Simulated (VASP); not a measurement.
# TaN: single point with PBE

Crystal: TaN.

```
Ta N
1.0
     0.00000    4.41573    4.41573
     4.41573    0.00000    4.41573
     4.41573    4.41573    0.00000
Ta N
8 8
Direct
  0.25000 0.25000 0.25000
  0.25000 0.25000 0.75000
  0.25000 0.75000 0.25000
  0.25000 0.75000 0.75000
  0.75000 0.25000 0.25000
  0.75000 0.25000 0.75000
  0.75000 0.75000 0.25000
  0.75000 0.75000 0.75000
  0.00000 0.00000 0.00000
  0.00000 0.00000 0.50000
  0.00000 0.50000 0.00000
  0.00000 0.50000 0.50000
  0.50000 0.00000 0.00000
  0.50000 0.00000 0.50000
  0.50000 0.50000 0.00000
  0.50000 0.50000 0.50000
```

```json
{
 "Program": "VASP 6.6.1",
 "Task": "single point",
 "Functional": "PBE",
 "Potentials or basis": "VASP PAW PBE potentials, release 64 (Ta_pv, N)",
 "Cutoff": "600 eV",
 "k mesh": "7 × 7 × 7",
 "Occupations": "methfessel-paxton, width 0.1 eV",
 "Spin": "no spin polarisation"
}
```

```yaml
Pressure: 1.0 GPa
Band_gap_on_the_k_mesh: zero (bands 64 and 65 overlap by 1.66 eV)
```

Levels at points of the mesh, in eV from the Fermi level:
```csv
k point,band 60,band 61,band 62,band 63,band 64,band 65,band 66,band 67
"(0.00, 0.00, 0.00)",-2.05,-2.05,-2.05,0.09,0.09,1.44,1.89,1.89
```

Run time: 11 min on 1 thread of Oxide Virtual Turin-like Processor, with other jobs on the host, peak memory 0.44 GiB.

Caveat: spin-orbit coupling is left out, which moves the levels of the heavy elements.
